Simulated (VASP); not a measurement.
A run of VASP 6.6.1 is set up as follows.

Contents of INCAR:

```
SYSTEM = ErBe
  PREC = Accurate
  ENCUT = 600
  EDIFF = 1E-7
  ISMEAR = 0
  SIGMA = 0.2
  LREAL = .FALSE.
  LASPH = .TRUE.
  NELM = 200
  ALGO = Normal
  ISIF = 3
  LWAVE = .FALSE.
  LCHARG = .FALSE.
  GGA = PE
  IBRION = 2
  NSW = 36
  EDIFFG = -0.08
  GGA_COMPAT = .FALSE.
  NELMIN = 4
  LMAXMIX = 6
```

Contents of KPOINTS:

```
regular mesh
0
G
  7 7 4
  0 0 0
```

Contents of POSCAR:

```
ErBe
1.0
    3.0806016200      0.0000000000      0.0000000000
   -1.5403008100      2.6678792600      0.0000000000
    0.0000000000      0.0000000000      4.9290398900
Er Be
1 1
Direct
    0.3333333300      0.6666666700      0.5000000000
    0.0000000000      0.0000000000      0.0000000000
```

Potentials or basis: VASP PAW PBE potentials, release 64 (Er_3, Be), 4f in core.

The run is started by

```bash
$ cat potpaw_PBE.64/Er_3/POTCAR potpaw_PBE.64/Be/POTCAR > POTCAR
$ mpirun -np 1 vasp_std > vasp.out
```

(1) Predict the relaxed volume.

(2) Estimate the space group after relaxing (to 0.1 Å).

## Answers

(1) 22.04 Å³/atom.

(2) P-6m2 (No. 187).

Caveat: a cell axis changed by over 15 % at a fixed basis, so the end point is rough.

Timing: the PBE cell relaxation behind this (2 atoms in its input) took 66 s of wall time on one MPI rank of Intel Xeon Platinum 8559C (Emerald Rapids). The host was shared with other jobs.
